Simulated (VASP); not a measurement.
# Al7N (P-6m2) in VASP: further runs, part 2 of 2

VASP 6.6.1.

### 5 Single point, PBE

This run uses another cell than the first one, of 15.49 Å³/atom.

INCAR reads:

```
SYSTEM = Al7N
PREC     = Accurate       ! precision mode
ENCUT    = 600            ! plane-wave cutoff, eV
EDIFF    = 1E-6           ! SCF threshold, eV
ISMEAR   = 0              ! smearing method
SIGMA    = 0.2            ! smearing width, eV
LREAL    = .FALSE.        ! projectors in reciprocal space
LASPH    = .TRUE.         ! aspherical terms in the spheres
NELM     = 120            ! most SCF steps
ALGO     = Normal         ! electronic algorithm
ISIF     = 2              ! what is computed and relaxed
LWAVE    = .FALSE.        ! write WAVECAR
LCHARG   = .FALSE.        ! write CHGCAR
GGA      = PE             ! functional
NBANDS   = 23             ! bands
GGA_COMPAT= .FALSE.
```

KPOINTS reads:

```
Automatic mesh
0
G
  3 3 4
  0 0 0
```

POSCAR reads:

```
Al7N
1.0
    5.6232988931     -0.0000000027      0.0000000000
   -2.8116494442      4.8699196959      0.0000000000
    0.0000000000      0.0000000000      4.5255811783
Al N
7 1
Direct
    0.1675363134      0.3350726267      0.0000000000
    0.1675363134      0.8324636866      0.0000000000
    0.6649273733      0.8324636866      0.0000000000
    0.9835808151      0.4917904076      0.5000000000
    0.5082095924      0.4917904076      0.5000000000
    0.5082095924      0.0164191849      0.5000000000
    0.0000000000      0.0000000000      0.5000000000
    0.6666666667      0.3333333333      0.0000000000
```

Potentials or basis: VASP PAW PBE potentials, release 64 (Al, N).

On the command line:

```console
$ cat potpaw_PBE.64/Al/POTCAR potpaw_PBE.64/N/POTCAR > POTCAR
$ mpirun -np 1 vasp_std > vasp.out
```

OUTCAR:

```text
SYSTEM = Al7N
   PREC = Accurate
   ENCUT = 600
   EDIFF = 1E-6
   ISMEAR = 0
   LREAL = .FALSE.
   LASPH = .TRUE.
   NELM = 120
   ISIF = 2
   GGA = PE

 ion  position               nearest neighbor table
   1  0.168  0.335  0.000-   7 2.79   7 2.79   2 2.80   3 2.80   5 2.81   5 2.81   4 2.81   4 2.81
                             2 2.83   3 2.83
   2  0.168  0.832  0.000-   7 2.79   7 2.79   3 2.80   1 2.80   6 2.81   6 2.81   4 2.81   4 2.81
                             3 2.83   1 2.83
   3  0.665  0.832  0.000-   7 2.79   7 2.79   2 2.80   1 2.80   5 2.81   5 2.81   6 2.81   6 2.81
                             2 2.83   1 2.83
   4  0.984  0.492  0.500-   5 2.67   6 2.67   2 2.81   2 2.81   1 2.81   1 2.81   7 2.81   7 2.81
                             5 2.95   6 2.95
   5  0.508  0.492  0.500-   4 2.67   6 2.67   1 2.81   1 2.81   3 2.81   3 2.81   7 2.81   7 2.81
                             4 2.95   6 2.95
   6  0.508  0.016  0.500-   5 2.67   4 2.67   2 2.81   2 2.81   3 2.81   3 2.81   7 2.81   7 2.81
                             5 2.95   4 2.95
   7  0.000  0.000  0.500-   3 2.79   3 2.79   1 2.79   1 2.79   2 2.79   2 2.79   6 2.81   4 2.81
                             5 2.81   5 2.81   6 2.81   4 2.81
[... 191 lines left out ...]
  band No.  band energies     occupation
      1      -5.9287      2.00000
      2      -2.2293      2.00000
      3       2.3739      2.00000
      4       2.3739      2.00000
      5       2.4122      2.00000
      6       2.4580      2.00000
[... 223 lines left out ...]
     22      12.1112      0.00000
     23      12.2235      0.00000

------------------------ aborting loop because EDIFF is reached ----------------------------------------

  FORCE on cell =-STRESS in cart. coord.  units (eV):
  Direction    XX          YY          ZZ          XY          YZ          ZX
  --------------------------------------------------------------------------------------
  -------------------------------------------------------------------------------------
  Total       -0.1061068     -0.1061068     -0.4645072     -0.0000000     -0.0000000      0.0000000
  in kB       -1.3717226     -1.3717226     -6.0050368     -0.0000000     -0.0000000      0.0000000
  external PRESSURE =      -2.9161607 kB  Pullay stress =       0.0000000 kB

 VOLUME and BASIS-vectors are now :
 -----------------------------------------------------------------------------
  energy-cutoff  :      600.00
  volume of cell :      123.93
      direct lattice vectors                 reciprocal lattice vectors
     5.623298893 -0.000000003  0.000000000     0.177831557  0.102671097  0.000000000
    -2.811649444  4.869919696  0.000000000     0.000000000  0.205342195  0.000000000
     0.000000000  0.000000000  4.525581178     0.000000000  0.000000000  0.220966095

 POSITION                                       TOTAL-FORCE (eV/Angst)
 -----------------------------------------------------------------------------------
      0.00000      1.63178      0.00000         0.000000      0.019872      0.000000
     -1.39849      4.05403      0.00000         0.017210     -0.009936     -0.000000
      1.39849      4.05403      0.00000        -0.017210     -0.009936     -0.000000
      4.14823      2.39498      2.26279        -0.032549     -0.018792      0.000000
      1.47507      2.39498      2.26279         0.032549     -0.018792      0.000000
      2.81165      0.07996      2.26279         0.000000      0.037584     -0.000000
      0.00000      0.00000      2.26279         0.000000      0.000000      0.000000
      2.81165      1.62331      0.00000         0.000000      0.000000      0.000000
 -----------------------------------------------------------------------------------
    total drift:                               -0.000000      0.000000      0.000000

  FREE ENERGIE OF THE ION-ELECTRON SYSTEM (eV)
  ---------------------------------------------------
  free  energy   TOTEN  =       -31.2776737955 eV

  energy  without entropy=      -31.2033684843  energy(sigma->0) =      -31.24052114
```

Wall time 35 s (1 thread of Intel Xeon (Emerald Rapids), shared host); peak memory 0.26 GiB.

What came out:

```
Free energy            : -31.2777 eV
Pressure               : -0.3 GPa
Largest force          : 0.038 eV/Å
Band gap on the k mesh : zero (bands 13 and 14 overlap by 3.61 eV)
```

Forces in eV/Å, atoms in the order of the input:
```
Al   0.000  0.020  0.000
Al   0.017 -0.010  0.000
Al  -0.017 -0.010  0.000
Al  -0.033 -0.019  0.000
Al   0.033 -0.019  0.000
Al   0.000  0.038  0.000
Al   0.000  0.000  0.000
N    0.000  0.000  0.000
```

Levels at points of the mesh, in eV from the Fermi level:
```
           k point  band 9  band 10  band 11  band 12  band 13  band 14  band 15  band 16  band 17  band 18
(0.00, 0.00, 0.00)   -4.53    -1.62    -1.38    -0.35    -0.35     0.88     0.88     1.34     1.75     2.18
(0.00, 0.00, 0.50)   -4.05    -3.14    -3.05    -3.05    -3.02    -3.02     0.87     2.11     2.11     3.22
```

Caveat: the k points lie up to 0.43 Å⁻¹ apart, too coarse for converged energies and pressures of a metal.

### 6 The runs side by side

| task | cell | k mesh | gap on the mesh (eV) | pressure (GPa) | largest force (eV/Å) |
| --- | --- | --- | --- | --- | --- |
| relaxation of cell and atoms | relaxed from a = 6.103, b = 6.103, c = 4.944 Å, angles 90.0, 90.0, 120.0°, 8 atoms, atomic positions A | 3 × 3 × 3 | none | -0.4 | 0.08 |
| single point | a = 5.560, b = 5.560, c = 4.670 Å, angles 90.0, 90.0, 120.0°, 8 atoms, atomic positions B | 3 × 3 × 3 | none | -0.4 | 0.04 |
| single point | a = 5.632, b = 5.632, c = 4.500 Å, angles 90.0, 90.0, 120.0°, 8 atoms, atomic positions C | 3 × 3 × 4 | none | -0.1 | 0.04 |
| single point | a = 5.623, b = 5.623, c = 4.526 Å, angles 90.0, 90.0, 120.0°, 8 atoms, atomic positions D | 3 × 3 × 4 | none | -0.3 | 0.04 |

Alike in all rows: level PBE; potentials or basis VASP PAW PBE potentials, release 64 (Al, N); no spin polarisation; cutoff (eV) 600; smearing gaussian 0.2 eV.

Caveats: all runs use coarse meshes; the volume moved by over 15 % at a fixed basis, so the end points are rough (at least some runs); the relaxation stopped at a loose force limit of 0.08 eV/Å, so its end isn't a converged minimum (at least some runs).

Total energies depend on the potentials used, so only differences within one code and one set of settings carry meaning.
